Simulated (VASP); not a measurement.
# InP: single point with LDA

Crystal: InP.

```xyz
2
Lattice="0.0000 2.9137 2.8991 2.9137 0.0000 2.8991 2.9137 2.9137 0.0000" Properties=species:S:1:pos:R:3 pbc="T T T"
In    0.0000    0.0000    0.0000
P     4.3705    4.3705    4.3486
```

This cell differs from its parent crystal: z stretched by -0.5 %, x and y held.

* Program: VASP 6.6.1
* Task: single point
* Functional: LDA
* Potentials or basis: VASP PAW LDA potentials, release 64 (In_d, P)
* Cutoff: 500 eV
* k mesh: 8 × 8 × 8
* Occupations: gaussian, width 0.01 eV
* Spin: no spin polarisation

```json
{
  "Pressure": "0.4 GPa",
  "Band gap on the k mesh": "0.61 eV"
}
```

Stress tensor (GPa, compression positive):
```
0.28 0.00 0.00
0.00 0.28 0.00
0.00 0.00 0.50
```

Levels at points of the mesh, in eV from the valence-band top:
```csv
k point,band 7,band 8,band 9,band 10,band 11,band 12
"(0.00, 0.00, 0.00)",-0.02,-0.02,0.00,0.61,3.94,3.95
"(0.50, 0.00, 0.00)",-5.97,-1.06,-1.02,1.36,4.67,4.71
"(0.50, 0.50, 0.00)",-5.95,-2.47,-2.47,1.52,2.08,9.15
"(0.50, 0.00, 0.50)",-5.99,-2.44,-2.44,1.55,2.12,9.10
```

Wall time 46 s on 1 thread of Intel(R) Xeon(R) Platinum 8259CL CPU @ 2.50GHz (Skylake/Cascade Lake), with other jobs on the host, peak memory 0.17 GiB.

Caveat: the cell differs from its parent crystal (z stretched by -0.5 %, x and y held); semilocal functionals underestimate gaps, and a narrow one can read as zero; spin-orbit coupling is left out, which moves the levels of the heavy elements.
